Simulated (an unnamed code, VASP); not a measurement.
One calculation of P, two programs

```
CELL_PARAMETERS angstrom
3.49526 0.00000 0.00000
0.00000 5.00079 0.00000
0.00000 0.00000 7.00660
ATOMIC_POSITIONS crystal
P 0.24999 0.52353 0.12501
P 0.24999 0.97647 0.62501
P 0.74999 0.02353 0.87499
P 0.25001 0.97647 0.12501
P 0.75001 0.02353 0.37499
P 0.75001 0.47647 0.87499
P 0.74999 0.47647 0.37499
P 0.25001 0.52353 0.62501
```

Alike in both runs: functional PBE; k mesh 6 × 4 × 4; occupations gaussian, width 0.1 eV; no spin polarisation.

The unnamed code relaxed the structure, and its values are those at the end. VASP's run is a single point on that final structure, the one shown.

```csv
,VASP,unnamed code
version,VASP 6.6.1,unnamed code
potentials or method,"VASP PAW PBE potentials, release 64 (P)","scalar-relativistic, plane waves, PAW"
plane-wave cutoff (eV),520,420
valence electrons in the cell,40,40
```

The unnamed code gave:

```
gap on the k mesh at the Fermi level (eV) : none
pressure (GPa)                            : 0.0
rms of the force components (eV/Å)        : 0.000
```

Question: Which values does VASP return?

Answer: gap on the k mesh at the Fermi level (eV): none; pressure (GPa): -0.3; rms of the force components (eV/Å): 0.020.

A gap of «none» marks a metal or a gap that the smearing closes. With one functional, cell and mesh, what is left measures potentials, basis and numerics.

Cost of the runs:

|  | unnamed code | VASP |
| --- | --- | --- |
| wall time | 107 s | not given |
| run on | 1 thread | 1 core |
| processor | Arm Neoverse V1 | Intel Xeon Platinum 8259CL (Skylake/Cascade Lake) |
| launch command | `dft run input.yaml --threads 1 --pin off --max-ram 2560MiB --backend cpu --events-out ev --progress --plain --runs-dir out` | `mpirun -np 1 vasp_std > vasp.out` |

Each run was timed once on a shared host, so it is rough. The unnamed code's time covers its whole relaxation, of 16 steps. The unnamed code was a development build.
